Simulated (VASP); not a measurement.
# Sr19Ca5 in VASP: a series of runs

The runs below take Sr19Ca5 through single point, with PBE.

All numbers are computed with VASP 6.6.1; they aren't measurements. Logs are shortened: lines on timing, memory, paths and dates and some standing lists are left out, and cuts for length are marked.

## 1. The cell of the first run

The cell holds a disordered packing, 24 atoms: a = 10.499 Å, b = 10.393 Å, c = 11.201 Å, α = 87.65°, β = 89.24°, γ = 91.82°.

## 2. Single point, PBE

INCAR reads:

```
PREC = Accurate
ENCUT = 520
EDIFF = 1E-6
ISMEAR = -1
SIGMA = 0.05
LREAL = Auto
LASPH = T
NELM = 100
ALGO = Normal
ISIF = 2
LWAVE = F
LCHARG = F
GGA = PE
ISYM = 0
NBANDS = 138
```

KPOINTS reads:

```
Automatic mesh
0
Gamma
  1 1 1
  0.25 0.25 0.25
```

POSCAR reads:

```
Sr19Ca5
1.0
   10.4978800000     -0.1668760000      0.0738540000
   -0.1668760000     10.3895350000      0.2213770000
    0.0738540000      0.2213770000     11.1990180000
Sr Ca
19 5
Direct
    0.2941453813      0.7037359327      0.7700831660
    0.8300858148      0.3724153246      0.7209075523
    0.1504264700      0.0099593338      0.7140973107
    0.5775792413      0.2659077603      0.5083280159
    0.2597195285      0.6029018353      0.3674195429
    0.8155744196      0.9840078613      0.5137420851
    0.4353758807      0.2074348877      0.1983935053
    0.4869271517      0.4049903014      0.8352337628
    0.1626685355      0.1131078187      0.3611343252
    0.2669273742      0.8753735240      0.0916848050
    0.5381716486      0.0310140665      0.8224214900
    0.9235383584      0.8443148845      0.2148296486
    0.2624197114      0.4967357161      0.0888865785
    0.9878183704      0.6997678239      0.5748197887
    0.4774981354      0.9129352743      0.4410168803
    0.7249699442      0.3221911430      0.0786212113
    0.0564767872      0.2066558203      0.0559125021
    0.9718905402      0.6241231577      0.9563315715
    0.5809540770      0.7423318390      0.0966255275
    0.9114420214      0.4550905918      0.3190447387
    0.6531839880      0.6476138478      0.4230249419
    0.8470125696      0.0141940566      0.8733898361
    0.6446216870      0.7020718125      0.7310209304
    0.1813087067      0.3904568576      0.6789860021
```

Potentials or basis: VASP PAW PBE potentials, release 64 (Sr_sv, Ca_sv).

Started as:

```sh
cat potpaw_PBE.64/Sr_sv/POTCAR potpaw_PBE.64/Ca_sv/POTCAR > POTCAR
mpirun -np 1 vasp_std > vasp.out
```

OUTCAR:

```text
PREC = Accurate
   ENCUT = 520
   EDIFF = 1E-6
   ISMEAR = -1
   LREAL = Auto
   LASPH = T
   NELM = 100
   ISIF = 2
   GGA = PE
   ISYM = 0

 ion  position               nearest neighbor table
   1  0.294  0.704  0.770-   3 3.60  24 3.62  23 3.70   8 3.81  14 3.91  18 4.00  10 4.10  13 4.10
                            11 4.26  15 4.57   5 4.69  19 4.79
   2  0.830  0.372  0.721-  24 3.71   4 3.76   8 3.84  23 4.00  14 4.01  22 4.04  18 4.05  16 4.15
                            11 4.71   6 4.74  17 4.76
   3  0.150  0.010  0.714-   1 3.60  22 3.63  24 3.96  14 3.98   9 4.05   6 4.20  11 4.27  17 4.53
                            10 4.59  15 4.73  18 5.05
   4  0.578  0.266  0.508-   2 3.76   7 3.86  15 3.89   6 3.91  21 4.09   8 4.10  11 4.21   9 4.92
                            16 5.04   5 5.13
   5  0.260  0.603  0.367-  13 3.35  14 3.84  20 3.97  15 4.01  10 4.10  24 4.11  19 4.66   1 4.69
                            12 4.70   7 4.99   4 5.13
   6  0.816  0.984  0.514-  14 3.56  15 3.71  12 3.87   4 3.91  21 4.02  22 4.07  23 4.09   9 4.16
                             3 4.20  11 4.54   2 4.74
   7  0.435  0.207  0.198-  16 3.46   9 3.47  13 3.73   4 3.86  15 4.05  10 4.06  17 4.31   8 4.50
                            11 4.79   5 4.99
   8  0.487  0.405  0.835-  23 3.60  24 3.68   1 3.81  16 3.81  13 3.84   2 3.84  11 3.95   4 4.10
                             7 4.50  19 4.75
   9  0.163  0.113  0.361-   7 3.47  17 3.71  15 4.05   3 4.05  12 4.10  10 4.14   6 4.16   4 4.92
                            13 4.99  14 5.11
  10  0.267  0.875  0.092-  19 3.62  12 3.84  13 3.94   7 4.06   1 4.10   5 4.10   9 4.14  17 4.16
                            18 4.32  11 4.35  15 4.54   3 4.59
  11  0.538  0.031  0.822-  22 3.31  23 3.81   8 3.95   4 4.21  19 4.24   1 4.26   3 4.27  10 4.35
                            15 4.54   6 4.54  16 4.66   2 4.71   7 4.79
  12  0.924  0.844  0.215-  18 3.80  10 3.84   6 3.87  19 3.98  21 4.09   9 4.10  17 4.28  14 4.31
                             5 4.70
  13  0.262  0.497  0.089-   5 3.35  18 3.67  17 3.69   7 3.73   8 3.84  10 3.94   1 4.10  19 4.15
                             9 4.99
  14  0.988  0.700  0.575-   6 3.56   5 3.84   1 3.91  21 3.96  20 3.98   3 3.98  23 3.99  24 4.00
                             2 4.01  18 4.31  12 4.31   9 5.11
  15  0.477  0.913  0.441-  21 3.38   6 3.71   4 3.89   5 4.01   7 4.05   9 4.05  19 4.45  11 4.54
                            10 4.54   1 4.57   3 4.73
  16  0.725  0.322  0.079-   7 3.46  20 3.64  17 3.73   8 3.81   2 4.15  18 4.18  11 4.66  19 4.68
                             4 5.04
  17  0.056  0.207  0.056-  22 3.63  13 3.69   9 3.71  16 3.73  10 4.16  12 4.28   7 4.31   3 4.53
                            18 4.55   2 4.76
  18  0.972  0.624  0.956-  13 3.67  12 3.80   1 4.00   2 4.05  16 4.18  14 4.31  10 4.32  17 4.55
                            19 4.60   3 5.05
  19  0.581  0.742  0.097-  10 3.62  21 3.84  12 3.98  13 4.15  11 4.24  15 4.45  18 4.60   5 4.66
                            16 4.68   8 4.75   1 4.79
  20  0.911  0.455  0.319-  16 3.64   5 3.97  14 3.98
  21  0.653  0.648  0.423-  15 3.38  19 3.84  14 3.96   6 4.02  12 4.09   4 4.09
  22  0.847  0.014  0.873-  11 3.31  17 3.63   3 3.63   2 4.04   6 4.07
  23  0.645  0.702  0.731-   8 3.60   1 3.70  11 3.81  14 3.99   2 4.00   6 4.09
  24  0.181  0.390  0.679-   1 3.62   8 3.68   2 3.71   3 3.96  14 4.00   5 4.11

IMPORTANT INFORMATION: All symmetrisations will be switched off!
NOSYMM: (Re-)initialisation of all symmetry stuff for point group C_1.

----------------------------------------------------------------------------------------

                                     Primitive cell

  volume of cell :    1220.5671

  direct lattice vectors                    reciprocal lattice vectors
    10.497880000 -0.166876000  0.073854000     0.095286516  0.001544525 -0.000658916
    -0.166876000 10.389535000  0.221377000     0.001544525  0.096316292 -0.001914122
     0.073854000  0.221377000 11.199018000    -0.000658916 -0.001914122  0.089335726

  length of vectors
    10.499466011 10.393233034 11.201449297     0.095301311  0.096347691  0.089358659

  position of ions in fractional coordinates (direct lattice)
     0.294145381  0.703735933  0.770083166
     0.830085815  0.372415325  0.720907552
     0.150426470  0.009959334  0.714097311
     0.577579241  0.265907760  0.508328016
     0.259719528  0.602901835  0.367419543
     0.815574420  0.984007861  0.513742085
[... 16 lines left out ...]
     0.644621687  0.702071813  0.731020930
     0.181308707  0.390456858  0.678986002

  ion indices of the primitive-cell ions
   primitive index   ion index
                 1           1
                 2           2
                 3           3
                 4           4
                 5           5
                 6           6
[... 16 lines left out ...]
                23          23
                24          24

----------------------------------------------------------------------------------------

 KPOINTS: Automatic mesh

Automatic generation of k-mesh.
 Grid dimensions read from file:
 generate k-points for:    1    1    1

 Generating k-lattice:

  Cartesian coordinates                     Fractional coordinates (reciprocal lattice)
     0.095286516  0.001544525 -0.000658916     1.000000000 -0.000000000  0.000000000
     0.001544525  0.096316292 -0.001914122     0.000000000  1.000000000  0.000000000
    -0.000658916 -0.001914122  0.089335726     0.000000000  0.000000000  1.000000000

  Length of vectors
     0.095301311  0.096347691  0.089358659

  Shift w.r.t. Gamma in fractional coordinates (k-lattice)
     0.250000000  0.250000000  0.250000000

 Subroutine IBZKPT returns following result:
 ===========================================

 Found      1 irreducible k-points:

 Following reciprocal coordinates:
            Coordinates               Weight
  0.250000  0.250000  0.250000      2.000000
   k-points           NKPTS =      1   k-points in BZ     NKDIM =      1   number of bands    NBANDS=    138
   number of dos      NEDOS =    301   number of ions     NIONS =     24
   total plane-waves  NPLWV = 537600
   dimension x,y,z NGX =    80 NGY =   80 NGZ =   84
   dimension x,y,z NGXF=   160 NGYF=  160 NGZF=  168
   ions per type =              19   5
   NGX,Y,Z   is equivalent  to a cutoff of  12.67, 12.80, 12.47 a.u.
   NGXF,Y,Z  is equivalent  to a cutoff of  25.33, 25.59, 24.93 a.u.
 SYSTEM =  unknown system
   PREC   = accura    normal or accurate (medium, high low for compatibility)
   ISTART =      0    job   : 0-new  1-cont  2-samecut
   ICHARG =      2    charge: 1-file 2-atom 10-const
   ISPIN  =      1    spin polarized calculation?
   LNONCOLLINEAR =      F non collinear calculations
   LSORBIT =      F    spin-orbit coupling
   LASPH  =      T    aspherical Exc in radial PAW
   ENCUT  =  520.0 eV  38.22 Ry    6.18 a.u.  19.52 19.32 20.83*2*pi/ulx,y,z
   NELM   =    100;   NELMIN=  2; NELMDL= -5     # of ELM steps
   EDIFF  = 0.1E-05   stopping-criterion for ELM
   LREAL  =      T    real-space projection
   EDIFFG = 0.1E-04   stopping-criterion for IOM
   NSW    =      0    number of steps for IOM
   IBRION =     -1    ionic relax: 0-MD 1-quasi-New 2-CG
   NFREE  =      0    steps in history (QN), initial steepest desc. (CG)
   ISIF   =      2    stress and relaxation
   ISYM   =      0    0-nonsym 1-usesym 2-fastsym
   POTIM  = 0.5000    time-step for ionic-motion
   TEBEG  =    0.0;   TEEND  =   0.0 temperature during run
   PSTRESS=    0.0 pullay stress
   NELECT =     240.0000    total number of electrons
   NUPDOWN=      -1.0000    fix difference up-down
   EMIN   =  10.00;   EMAX   =-10.00  energy-range for DOS
   EFERMI =   0.00;   METHOD = LEGACY
   ISMEAR =    -1;   SIGMA  =   0.05  broadening in eV -4-tet -1-fermi 0-gaus
   EFERMI_NEDOS =   21; number of points for ismear=-14 and -15
   IALGO  =     38    algorithm
   IMIX   =      4    mixing-type and parameters
     AMIX     =   0.40;   BMIX     =  1.00
     AMIX_MAG =   1.60;   BMIX_MAG =  1.00
  volume/ion in A,a.u.               =      50.86       343.20
  Fermi-wavevector in a.u.,A,eV,Ry     =   0.951973  1.798968 12.330319  0.906253
  Thomas-Fermi vector in A             =   2.080493
   LORBIT       =      0    0 simple, 1 ext, 2 COOP (PROOUT), +10 PAW based schemes
   GGA     = PE    functional components
   LHFCALC =     F    Hartree Fock is set to
   AEXX    =    0.0000 exact exchange contribution
   IVDW    =     0    specifies the selected vdW correction
   LEPSILON=     F    determine dielectric tensor
   LRPA    =     F    only Hartree local field effects (RPA)
 non-spin polarized calculation
  energy-cutoff  :      520.00
  volume of cell :     1220.57
 maximum number of plane-waves:     32875
 NGX is ok and might be reduce to    80

 number of electron     239.9999997 magnetization

 Free energy of the ion-electron system (eV)
  ---------------------------------------------------
  ext. energy  EPLUGINS =         0.00000000
  ---------------------------------------------------
  free energy    TOTEN  =       -34.49470505 eV

  energy without entropy =      -34.13717970  energy(sigma->0) =      -34.31594237

 E-fermi :   1.6400     XC(G=0):  -7.4662

 val. band max:        1.6337729313   @ k =   0.2500   0.2500   0.2500
 cond. band min:       1.6625678539   @ k =   0.2500   0.2500   0.2500
 fundamental gap:      0.0287949225
 Fermi energy:         1.6400014667

 k-point     1 :       0.2500    0.2500    0.2500
  band No.  band energies     occupation
      1     -40.8299      2.00000
      2     -40.7422      2.00000
      3     -40.6501      2.00000
      4     -40.4338      2.00000
      5     -40.4091      2.00000
      6     -34.9794      2.00000
[... 124 lines left out ...]
    131       2.1567      0.00006
    132       2.1923      0.00003
 [bands above 132 left out]

------------------------ aborting loop because EDIFF is reached ----------------------------------------

  FORCE on cell =-STRESS in cart. coord.  units (eV):
  Direction    XX          YY          ZZ          XY          YZ          ZX
  --------------------------------------------------------------------------------------
  -------------------------------------------------------------------------------------
  Total       18.5558715      7.8432301      3.8143266     -2.6574510      0.3487557      0.3194183
  in kB       24.3573645     10.2954159      5.0068757     -3.4883030      0.4577942      0.4192844
  external PRESSURE =      13.2198854 kB  Pullay stress =       0.0000000 kB

 VOLUME and BASIS-vectors are now :
 -----------------------------------------------------------------------------
  energy-cutoff  :      520.00
  volume of cell :     1220.57
      direct lattice vectors                 reciprocal lattice vectors
    10.497880000 -0.166876000  0.073854000     0.095286516  0.001544525 -0.000658916
    -0.166876000 10.389535000  0.221377000     0.001544525  0.096316292 -0.001914122
     0.073854000  0.221377000 11.199018000    -0.000658916 -0.001914122  0.089335726

 POSITION                                       TOTAL-FORCE (eV/Angst)
 -----------------------------------------------------------------------------------
      3.02734      7.43288      8.80169         0.299362      0.043591     -0.128108
      8.70524      3.89029      8.21721         0.341870     -0.331774     -0.053507
      1.63024      0.23645      8.01050         0.262545      0.588401      0.035065
      6.05653      2.77881      5.79430        -0.484692      0.564158     -0.105958
      2.65303      6.30187      4.26739         0.273385      0.042829      0.834637
      8.43554     10.20101      6.03148         0.027524      0.722021      0.216433
[... 16 lines left out ...]
      6.70399      7.34846      8.38975         0.452272      0.296499      0.220034
      1.88834      4.17672      7.70381        -0.057717     -0.392834     -0.186866
 -----------------------------------------------------------------------------------
    total drift:                                0.001223     -0.000045     -0.000189

  FREE ENERGIE OF THE ION-ELECTRON SYSTEM (eV)
  ---------------------------------------------------
  free  energy   TOTEN  =       -34.4947050456 eV

  energy  without entropy=      -34.1371796994  energy(sigma->0) =      -34.31594237
```

It took 8.4 min on 1 thread of Intel Xeon 8481C, shared host; peak memory 1 GiB.

Results:

* Free energy: -34.4947 eV
* Pressure: 1.3 GPa
* Largest force: 1.009 eV/Å

Forces on the atoms (eV/Å):
```
Sr   0.299  0.044 -0.128
Sr   0.342 -0.332 -0.054
Sr   0.263  0.588  0.035
Sr  -0.485  0.564 -0.106
Sr   0.273  0.043  0.835
Sr   0.028  0.722  0.216
Sr   0.183 -0.178 -0.363
Sr  -0.095 -0.390  0.125
Sr  -0.498  0.072  0.875
Sr  -0.391  0.328 -0.227
Sr  -0.900  0.248 -0.172
Sr  -0.095  0.058  0.216
Sr   0.217 -0.078 -0.555
Sr   0.014 -0.204  0.038
Sr  -0.784  0.271  0.133
Sr   0.100  0.140 -0.149
Sr   0.365  0.075 -0.471
Sr  -0.431  0.095 -0.333
Sr   0.454 -0.357 -0.194
Ca   0.420 -0.267  0.163
Ca   0.084 -0.815 -0.070
Ca   0.241 -0.531  0.154
Ca   0.452  0.296  0.220
Ca  -0.058 -0.393 -0.187
```

Stress tensor (GPa, compression positive):
```
 2.44 -0.35  0.04
-0.35  1.03  0.05
 0.04  0.05  0.50
```

Levels at points of the mesh, in eV from the Fermi level:
```csv
k point,band 117,band 118,band 119,band 120,band 121,band 122,band 123,band 124
"(0.25, 0.25, 0.25)",-0.18,-0.12,-0.06,-0.01,0.02,0.05,0.11,0.17
```

Caveat: the k points lie up to 0.61 Å⁻¹ apart; the atoms stand as in a frame of molecular dynamics.

## 3. Single point, PBE

INCAR reads:

```
SYSTEM = Sr19Ca5
ALGO     = Normal         ! electronic algorithm
EDIFF    = 1E-6           ! SCF threshold, eV
ENCUT    = 520            ! plane-wave cutoff, eV
GGA      = PE             ! functional
ISIF     = 2              ! what is computed and relaxed
ISMEAR   = -1             ! smearing method
ISYM     = 0            
LASPH    = .TRUE.         ! aspherical terms in the spheres
LCHARG   = .FALSE.        ! write CHGCAR
LREAL    = Auto         
LWAVE    = .FALSE.        ! write WAVECAR
NBANDS   = 138            ! bands
NELM     = 100            ! most SCF steps
PREC     = Accurate       ! precision mode
SIGMA    = 0.05           ! smearing width, eV
```

KPOINTS is that of step 2.

POSCAR reads:

```
Sr19Ca5
1.0
   10.4978800000     -0.1668760000      0.0738540000
   -0.1668760000     10.3895350000      0.2213770000
    0.0738540000      0.2213770000     11.1990180000
Sr Ca
19 5
Direct
    0.2921327945      0.7020173439      0.7637206522
    0.8303517718      0.3767556609      0.7135188248
    0.1493915692      0.0205677760      0.7149579189
    0.5751319445      0.2733893657      0.5006632803
    0.2569372580      0.6006529870      0.3879284237
    0.8216430328      0.9959216285      0.5107164961
    0.4375337724      0.1983215255      0.1931793088
    0.4888155175      0.4023161920      0.8399717249
    0.1545714744      0.1154357545      0.3705102945
    0.2634731894      0.8676273046      0.0845485489
    0.5246236006      0.0426753609      0.8201978160
    0.9295407646      0.8383992305      0.2163634695
    0.2555517166      0.5007487813      0.0953326640
    0.9829244938      0.7036597693      0.5725423431
    0.4724170913      0.9197453426      0.4422846399
    0.7279172005      0.3316046509      0.0785257029
    0.0625328343      0.2009451190      0.0556737271
    0.9640303075      0.6316327987      0.9522147863
    0.5838584358      0.7423519538      0.0996280273
    0.9280314853      0.4536976500      0.3225564008
    0.6571711732      0.6357517835      0.4276085151
    0.8330337633     -0.0140668864      0.8947259670
    0.6514501397      0.7211600198      0.7329312766
    0.1906933735      0.3777136161      0.6715842786
```

Potentials or basis: VASP PAW PBE potentials, release 64 (Sr_sv, Ca_sv).

Started as:

```sh
cat potpaw_PBE.64/Sr_sv/POTCAR potpaw_PBE.64/Ca_sv/POTCAR > POTCAR
mpirun -np 1 vasp_std > vasp.out
```

Run time: 8.1 min. Hardware: 1 thread of Intel Xeon 8481C, shared host; peak memory 1 GiB.

It converged, with:

```yaml
Free_energy: -35.4194 eV
Pressure: 1.2 GPa
Largest_force: 0.706 eV/Å
```

Forces in eV/Å, atoms in the order of the input:
```
Sr   0.272  0.038 -0.129
Sr   0.374 -0.387  0.037
Sr   0.031  0.191  0.205
Sr  -0.497  0.462 -0.050
Sr   0.526  0.099  0.360
Sr  -0.226  0.618  0.256
Sr   0.000 -0.192 -0.400
Sr  -0.126  0.030  0.022
Sr  -0.162  0.138  0.517
Sr  -0.318  0.422 -0.097
Sr  -0.612  0.120 -0.155
Sr  -0.107 -0.004  0.367
Sr   0.243 -0.133 -0.382
Sr   0.099 -0.149  0.183
Sr  -0.488 -0.064  0.184
Sr   0.207  0.132 -0.017
Sr   0.199  0.039 -0.520
Sr  -0.269 -0.087 -0.334
Sr   0.322 -0.294 -0.161
Ca   0.197 -0.332  0.114
Ca  -0.070 -0.374 -0.068
Ca   0.383 -0.090  0.001
Ca   0.174 -0.051  0.200
Ca  -0.154 -0.131 -0.134
```

Stress tensor (GPa, compression positive):
```
 2.04 -0.22  0.12
-0.22  1.01 -0.01
 0.12 -0.01  0.40
```

Levels at points of the mesh, in eV from the Fermi level:
```csv
k point,band 117,band 118,band 119,band 120,band 121,band 122,band 123,band 124
"(0.25, 0.25, 0.25)",-0.19,-0.11,-0.06,-0.02,0.02,0.06,0.11,0.17
```

Caveat: the k points lie up to 0.61 Å⁻¹ apart; the atoms stand as in a frame of molecular dynamics.
